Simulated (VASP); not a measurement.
**Li3SeF: relaxation of cell and atoms with PBE**

Crystal: Li3SeF.

```
Li Se F
1.0
     4.01182    0.00000    0.00000
     0.00000    4.01182    0.00000
     0.00000    0.00000    4.01182
Li Se F
3 1 1
Direct
  0.50000 0.00000 0.00000
  0.00000 0.50000 0.00000
  0.00000 0.00000 0.50000
  0.50000 0.50000 0.50000
  0.00000 0.00000 0.00000
```

```json
{"Program": "VASP 6.6.1", "Task": "relaxation of cell and atoms", "Functional": "PBE", "Potentials or basis": "VASP PAW PBE potentials, release 64 (Li_sv, Se, F)", "Cutoff": "600 eV", "k mesh": "6 × 6 × 6", "Occupations": "gaussian, width 0.02 eV", "Spin": "no spin polarisation", "Dipole correction": "no", "Further INCAR settings": "ALGO = Normal; EDIFF = 1e-06; IBRION = 2; EDIFFG = -0.01; NSW = 100; ISIF = 3"}
```

```json
{
 "Relaxed volume": "12.67 Å³/atom",
 "Relaxed cell": "a = 3.986 Å, b = 3.986 Å, c = 3.986 Å, α = 90.00°, β = 90.00°, γ = 90.00°",
 "Space group after relaxing (to 0.1 Å)": "Pm-3m (No. 221)",
 "Energy gained by relaxing": "0.6 meV/atom",
 "Ionic steps": "3",
 "Pressure after relaxing": "0.1 GPa",
 "Band gap on the k mesh": "3.81 eV (least direct gap 4.08 eV)"
}
```

The path:
| step | energy change (eV) | largest force (eV/Å) | pressure (GPa) | volume (Å³) |
| --- | --- | --- | --- | --- |
| 1 | 0.0000 | 0.0000 | -0.79 | 64.57 |
| 2 | -0.0022 | 0.0000 | -0.40 | 63.97 |
| 3 | -0.0028 | 0.0000 | 0.06 | 63.34 |

Final structure:
```
CELL_PARAMETERS angstrom
3.98612 0.00000 0.00000
0.00000 3.98612 0.00000
0.00000 0.00000 3.98612
ATOMIC_POSITIONS crystal
Li 0.50000 0.00000 0.00000
Li 0.00000 0.50000 0.00000
Li 0.00000 0.00000 0.50000
Se 0.50000 0.50000 0.50000
F 0.00000 0.00000 0.00000
```

Levels at points of the mesh, in eV from the valence-band top:
```csv
k point,band 9,band 10,band 11,band 12,band 13,band 14
"(0.00, 0.00, 0.00)",-0.66,-0.66,-0.66,3.81,5.60,5.60
"(0.50, 0.00, 0.00)",-2.89,-0.52,-0.52,4.95,5.11,6.63
"(0.50, 0.50, 0.00)",-2.20,-2.20,0.00,4.08,4.08,6.40
"(0.50, 0.50, 0.50)",-2.73,-2.73,-2.73,6.20,6.20,6.20
```

It took 40 s on 1 thread of Intel(R) Xeon(R) Platinum 8259CL CPU @ 2.50GHz (Skylake/Cascade Lake), on a shared host, peak memory 0.19 GiB.

Caveat: the cutoff is under 1.25 times the usual one of these potentials, so pressure, stress and relaxed cells hold a basis-set (Pulay) error. A k mesh can miss the band edges.
